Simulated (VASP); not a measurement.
# Si4N5 (a cell with a defect) in VASP: settings compared, part 2 of 2

VASP 6.6.1.

## (4) Single point, LDA

The input, INCAR:

```
SYSTEM = Si4N5
ALGO     = Normal         ! electronic algorithm
EDIFF    = 1E-6           ! SCF threshold, eV
ENCUT    = 520            ! plane-wave cutoff, eV
GGA_COMPAT= .False.      
ISIF     = 2              ! what is computed and relaxed
ISMEAR   = -1             ! smearing method
LASPH    = .True.         ! aspherical terms in the spheres
LCHARG   = .False.        ! write CHGCAR
LREAL    = .False.        ! projectors in reciprocal space
LWAVE    = .False.        ! write WAVECAR
NBANDS   = 80             ! bands
NELECT   = 120.0        
NELM     = 120            ! most SCF steps
PREC     = Accurate       ! precision mode
SIGMA    = 0.01           ! smearing width, eV
```

The input, KPOINTS:

```
Automatic mesh
0
Gamma
  1 1 1
  0.25 0.25 0.25
```

The input, POSCAR:

```
Si4N5
1.0
    7.6639217100      0.0000000000      0.0000000000
   -3.8319608600      6.6371509000      0.0000000000
    0.0000000000      0.0000000000      5.8525451500
Si N
12 15
Direct
    0.2476720800      0.8454998400      0.3753735500
    0.4216008100      0.2284211400      0.0959238400
    0.8248644400      0.5908199600      0.1231023000
    0.1079944800      0.4684548900      0.3739729100
    0.5930373900      0.7620872400      0.3731521300
    0.7715091200      0.1599786900      0.1252725700
    0.2242555100      0.8234452400      0.8754942700
    0.4239114700      0.2302988100      0.6590452400
    0.8251403800      0.5899854800      0.6282649600
    0.1730704400      0.4135323900      0.8746834100
    0.5929692500      0.7612362100      0.8736681300
    0.7719374900      0.1600015100      0.6251182600
    0.3368341400      0.6793663300      0.3724089900
    0.6692159600      0.3269078300      0.1309784200
    0.9810840400      0.6400393700      0.3762096300
    0.2878043900      0.9765944000      0.1252721100
    0.6648457500      0.6879156300      0.1267676100
    0.0307102500      0.3319783100      0.1254652200
    0.6997004700      0.0221952100      0.3749451800
    0.3336120300      0.6730090800      0.8716468000
    0.6713569900      0.3270056200      0.6252502600
    0.9664661800      0.6625471300      0.8759044900
    0.2885958200      0.9782859900      0.6257682800
    0.6618436800      0.6843052300      0.6199668100
    0.3357981000      0.3123178600      0.8778986900
    0.0322750000      0.3303439400      0.6222141000
    0.7029969300      0.0226405100      0.8746430900
```

Potentials or basis: VASP PAW LDA potentials, release 64 (Si, N).

The run is started by

```sh
$ cat potpaw_LDA.64/Si/POTCAR potpaw_LDA.64/N/POTCAR > POTCAR
$ mpirun -np 1 vasp_std > vasp.out
```

It took 2.9 min on 1 thread of Intel Xeon (Emerald Rapids), shared host; peak memory 0.36 GiB.

It converged, with:

* Free energy: -258.9997 eV
* Largest force: 0.273 eV/Å

Forces in eV/Å, atoms in the order of the input:
```
Si  -0.061 -0.196  0.123
Si   0.089  0.059 -0.235
Si   0.079 -0.110 -0.019
Si  -0.039  0.056  0.096
Si  -0.045 -0.076  0.092
Si  -0.006  0.097 -0.026
Si  -0.089 -0.146 -0.092
Si   0.005 -0.039  0.211
Si  -0.010  0.026  0.049
Si   0.086  0.024 -0.086
Si  -0.028 -0.121 -0.060
Si   0.138  0.097 -0.070
N   -0.117  0.067  0.028
N    0.062  0.008 -0.056
N    0.238  0.011 -0.076
N    0.118 -0.016 -0.060
N   -0.099  0.004  0.035
N   -0.218 -0.007 -0.008
N   -0.061  0.089  0.022
N   -0.045 -0.009  0.107
N   -0.042 -0.018 -0.048
N    0.082  0.063 -0.042
N    0.147 -0.081  0.031
N    0.007  0.081  0.069
N    0.142 -0.023 -0.092
N   -0.267  0.040  0.039
N   -0.063  0.119  0.069
```

Levels at points of the mesh, in eV from the Fermi level:
| k point | band 58 | band 59 | band 60 | band 61 | band 62 | band 63 |
| --- | --- | --- | --- | --- | --- | --- |
| (0.25, 0.25, 0.25) | -0.65 | -0.47 | -0.29 | 0.79 | 3.28 | 4.27 |

Caveat: the cell carries a net charge on a neutralising background, which shifts energy and pressure; the cell is charged against a uniform background, so pressure and absolute levels hang on convention.

## (5) Single point, PBE

The input, INCAR:

```
SYSTEM = Si4N5
PREC     = Accurate       ! precision mode
ENCUT    = 520            ! plane-wave cutoff, eV
EDIFF    = 1E-6           ! SCF threshold, eV
ISMEAR   = -1             ! smearing method
SIGMA    = 0.01           ! smearing width, eV
LREAL    = .FALSE.        ! projectors in reciprocal space
LASPH    = .TRUE.         ! aspherical terms in the spheres
NELM     = 120            ! most SCF steps
ALGO     = Normal         ! electronic algorithm
ISIF     = 2              ! what is computed and relaxed
LWAVE    = .FALSE.        ! write WAVECAR
LCHARG   = .FALSE.        ! write CHGCAR
GGA      = PE             ! functional
NBANDS   = 80             ! bands
NELECT   = 120.0        
GGA_COMPAT= .FALSE.
```

KPOINTS is that of step 4.

The input, POSCAR:

```
Si4N5
1.0
    7.6639217100      0.0000000000      0.0000000000
   -3.8319608600      6.6371509000      0.0000000000
    0.0000000000      0.0000000000      5.8525451500
Si N
12 15
Direct
    0.2019147249      0.8777092894      0.3754839892
    0.4144874795      0.2600338648      0.1236867006
    0.8392071914      0.5796419364      0.1200962969
    0.1275472812      0.3545608704      0.3753038966
    0.6557930260      0.7759159130      0.3743983077
    0.7442464212      0.1544371999      0.1225366027
    0.2401013297      0.8360225771      0.8733164579
    0.4144049186      0.2612108759      0.6291107383
    0.8399442877      0.5799303132      0.6313844499
    0.1649441562      0.4071631097      0.8734148766
    0.5978220317      0.7591737895      0.8728611004
    0.7431647249      0.1538547210      0.6282863106
    0.3568827611      0.3676137603      0.3767089264
    0.6642242885      0.3279835027      0.1325804381
    0.9874867822      0.6509746524      0.3755415710
    0.2902918019      0.9894849611      0.1228728667
    0.6954526622      0.7033025270      0.1183336450
    0.0130704904      0.3098202875      0.1201677188
    0.6700548935      0.0040880493      0.3748138534
    0.3362766010      0.6692467999      0.8650019556
    0.6639819659      0.3282997528      0.6242991564
    0.9838853761      0.6521513621      0.8761475339
    0.2883349999      0.9921003905      0.6274586365
    0.7003005896      0.7063482616      0.6297384993
    0.3406204770      0.3262717742      0.8767014809
    0.0106129801      0.3063703132      0.6289663566
    0.6766322783      0.0142433103      0.8753786376
```

Potentials or basis: VASP PAW PBE potentials, release 64 (Si, N).

The run is started by

```sh
$ cat potpaw_PBE.64/Si/POTCAR potpaw_PBE.64/N/POTCAR > POTCAR
$ mpirun -np 1 vasp_std > vasp.out
```

It used 280 s of CPU time on 1 thread of Intel(R) Xeon(R) Processor (Emerald Rapids), on a shared host.

Results (log left out):

```yaml
Free_energy: -237.3421 eV
Largest_force: 1.783 eV/Å
```

Forces on the atoms (eV/Å):
```
Si  -0.312 -0.073 -0.035
Si  -0.082  0.090  0.111
Si  -0.059  0.032  0.025
Si   0.411 -0.804 -0.044
Si   0.453  0.659 -0.026
Si  -0.015  0.237 -0.089
Si  -0.169 -0.052  0.076
Si  -0.040  0.102 -0.113
Si  -0.009 -0.017 -0.024
Si   0.038  0.156  0.028
Si  -0.084 -0.087  0.026
Si  -0.058  0.230  0.027
N    0.634 -1.665 -0.072
N   -0.038  0.051 -0.110
N   -0.269  0.326  0.002
N   -0.025  0.078 -0.081
N   -0.089 -0.063 -0.043
N   -0.104  0.014  0.115
N    0.093  0.359  0.039
N   -0.157 -0.022  0.153
N   -0.018  0.040 -0.030
N    0.034  0.197 -0.051
N    0.038 -0.106  0.036
N   -0.262 -0.093  0.112
N    0.031  0.068 -0.014
N    0.023  0.147 -0.054
N    0.033  0.197  0.036
```

Levels at points of the mesh, in eV from the Fermi level:
| k point | band 57 | band 58 | band 59 | band 60 | band 61 | band 62 | band 63 | band 64 |
| --- | --- | --- | --- | --- | --- | --- | --- | --- |
| (0.25, 0.25, 0.25) | -0.89 | -0.82 | -0.60 | -0.27 | 2.36 | 3.68 | 4.00 | 4.45 |

Caveat: the cell carries a net charge on a neutralising background, which shifts energy and pressure; the cell is charged against a uniform background, so pressure and absolute levels hang on convention.

## (6) Single point, r2SCAN

The input, POSCAR:

```
Si4N5
1.0
    7.6639217100      0.0000000000      0.0000000000
   -3.8319608600      6.6371509000      0.0000000000
    0.0000000000      0.0000000000      5.8525451500
Si N
12 15
Direct
    0.2476720800      0.8454998400      0.3753735500
    0.4216008100      0.2284211400      0.0959238400
    0.8248644400      0.5908199600      0.1231023000
    0.1079944800      0.4684548900      0.3739729100
    0.5930373900      0.7620872400      0.3731521300
    0.7715091200      0.1599786900      0.1252725700
    0.2242555100      0.8234452400      0.8754942700
    0.4239114700      0.2302988100      0.6590452400
    0.8251403800      0.5899854800      0.6282649600
    0.1730704400      0.4135323900      0.8746834100
    0.5929692500      0.7612362100      0.8736681300
    0.7719374900      0.1600015100      0.6251182600
    0.3368341400      0.6793663300      0.3724089900
    0.6692159600      0.3269078300      0.1309784200
    0.9810840400      0.6400393700      0.3762096300
    0.2878043900      0.9765944000      0.1252721100
    0.6648457500      0.6879156300      0.1267676100
    0.0307102500      0.3319783100      0.1254652200
    0.6997004700      0.0221952100      0.3749451800
    0.3336120300      0.6730090800      0.8716468000
    0.6713569900      0.3270056200      0.6252502600
    0.9664661800      0.6625471300      0.8759044900
    0.2885958200      0.9782859900      0.6257682800
    0.6618436800      0.6843052300      0.6199668100
    0.3357981000      0.3123178600      0.8778986900
    0.0322750000      0.3303439400      0.6222141000
    0.7029969300      0.0226405100      0.8746430900
```

The input, INCAR.step1:

```
PREC     = Accurate       # precision mode
ENCUT    = 580            # plane-wave cutoff, eV
ISMEAR   = -1             # smearing method
SIGMA    = 0.01           # smearing width, eV
LREAL    = False          # projectors in reciprocal space
LASPH    = True           # aspherical terms in the spheres
NELM     = 120            # most SCF steps
NELECT   = 120.0        
NBANDS   = 80             # bands
GGA      = PE             # functional
ALGO     = Normal         # electronic algorithm
EDIFF    = 1E-5           # SCF threshold, eV
LWAVE    = True           # write WAVECAR
LCHARG   = False          # write CHGCAR
GGA_COMPAT= False
```

The input, INCAR.step2:

```
PREC     = Accurate       # precision mode
ENCUT    = 580            # plane-wave cutoff, eV
EDIFF    = 1E-6           # SCF threshold, eV
ISMEAR   = -1             # smearing method
SIGMA    = 0.01           # smearing width, eV
LREAL    = False          # projectors in reciprocal space
LASPH    = True           # aspherical terms in the spheres
NELM     = 120            # most SCF steps
ALGO     = Normal         # electronic algorithm
ISIF     = 2              # what is computed and relaxed
LWAVE    = False          # write WAVECAR
LCHARG   = False          # write CHGCAR
METAGGA  = R2SCAN         # meta-GGA
LMIXTAU  = True         
NELECT   = 120.0        
NBANDS   = 80             # bands
ISTART   = 1            
GGA_COMPAT= False
```

KPOINTS is that of step 5.

Potentials or basis: VASP PAW PBE potentials, release 64 (Si, N).

The run is started by

```sh
$ cat potpaw_PBE.64/Si/POTCAR potpaw_PBE.64/N/POTCAR > POTCAR
$ cp INCAR.step1 INCAR
$ mpirun -np 1 vasp_std > vasp.out
$ cp INCAR.step2 INCAR
$ mpirun -np 1 vasp_std > vasp.out
```

It took 13 min on 1 thread of Intel Xeon 8481C, shared host; peak memory 0.51 GiB.

Results (log left out):

- Free energy: -294.1525 eV
- Largest force: 0.415 eV/Å

Forces on the atoms (eV/Å):
```
Si  -0.090 -0.264  0.123
Si   0.177 -0.044 -0.373
Si   0.042 -0.059 -0.052
Si   0.029  0.100  0.100
Si  -0.041 -0.043  0.097
Si   0.078  0.060 -0.025
Si  -0.108 -0.227 -0.095
Si   0.093 -0.150  0.343
Si  -0.046  0.078  0.080
Si   0.087  0.059 -0.089
Si  -0.060 -0.066 -0.062
Si   0.223  0.060 -0.073
N   -0.129  0.020  0.030
N   -0.125  0.006 -0.060
N    0.177  0.035 -0.078
N    0.071  0.067  0.016
N   -0.073  0.014  0.063
N   -0.170 -0.028  0.033
N   -0.028  0.136  0.022
N   -0.066 -0.012  0.117
N   -0.232 -0.021 -0.049
N    0.052  0.102 -0.044
N    0.100 -0.003 -0.047
N    0.038  0.099  0.049
N    0.256 -0.098 -0.094
N   -0.218  0.021 -0.001
N   -0.038  0.158  0.070
```

Levels at points of the mesh, in eV from the Fermi level:
| k point | band 57 | band 58 | band 59 | band 60 | band 61 | band 62 | band 63 | band 64 |
| --- | --- | --- | --- | --- | --- | --- | --- | --- |
| (0.25, 0.25, 0.25) | -0.91 | -0.75 | -0.57 | -0.35 | 0.93 | 3.68 | 4.85 | 5.64 |

Caveat: the cell carries a net charge on a neutralising background, which shifts energy and pressure; the cell is charged against a uniform background, so pressure and absolute levels hang on convention; the PAW data sets were made with another functional, which shifts forces and pressure a little.
